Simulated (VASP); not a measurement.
Wanted: the native input for a VASP 6.6.1 run.

* Task: single point
* Functional: PBE
* Potentials or basis: VASP PAW PBE potentials, release 64 (Pa, H)
* Cutoff: 520 eV
* k mesh: 10 × 10 × 10
* Occupations: gaussian, width 0.05 eV
* Spin: collinear spin
* Starting moments: [0.89, 0.0, 0.0] μB
* Hubbard terms: Pa f U = 3.0 eV
* Dipole correction: no
* Further INCAR settings: ALGO = Normal; EDIFF = 1e-06; NBANDS = 18

The structure of PaH2 lies in POSCAR:

```
PaH2
1.0
    0.0000000000      2.6898589773      2.6898589773
    2.6898589773      0.0000000000      2.6898589773
    2.6898589773      2.6898589773      0.0000000000
Pa H
1 2
Direct
    0.0000000000      0.0000000000      0.0000000000
    0.2500000000      0.2500000000      0.2500000000
    0.7500000000      0.7500000000      0.7500000000
```

One way to write it, as run:

INCAR

```
SYSTEM = PaH2
PREC = Accurate
ENCUT = 520
EDIFF = 1E-6
ISMEAR = 0
SIGMA = 0.05
LREAL = .FALSE.
LASPH = .TRUE.
NELM = 150
ALGO = Normal
ISIF = 2
LWAVE = .FALSE.
LCHARG = .TRUE.
ISPIN = 2
MAGMOM = 0.89 0 0
LORBIT = 11
LMAXMIX = 6
LDAU = .TRUE.
LDAUTYPE = 2
LDAUL = 3 -1
LDAUU = 3 0
LDAUJ = 0 0
LDAUPRINT = 1
GGA = PE
LELF = .TRUE.
LVHAR = .TRUE.
NBANDS = 18
```

KPOINTS

```
regular mesh
0
G
  10 10 10
  0 0 0
```

Potentials or basis: VASP PAW PBE potentials, release 64 (Pa, H).

The run is started by

```sh
$ cat potpaw_PBE.64/Pa/POTCAR potpaw_PBE.64/H/POTCAR > POTCAR
$ mpirun -np 1 vasp_std > vasp.out
```

Results of the run:

The pressure is -4.2 GPa. The net moment is 1.22 μB per cell, the site moments are Pa +0.99; H -0.01 μB and the valence electrons inside the program's atomic spheres are Pa 10.41; H 0.56.

Caveat: the cell stands under tension; the U is typed as a test and isn't derived for this compound.

Wall time 3.4 min on 1 thread of AMD EPYC 7R43 64-Core Processor (Zen 3), with other jobs on the host, peak memory 0.19 GiB.
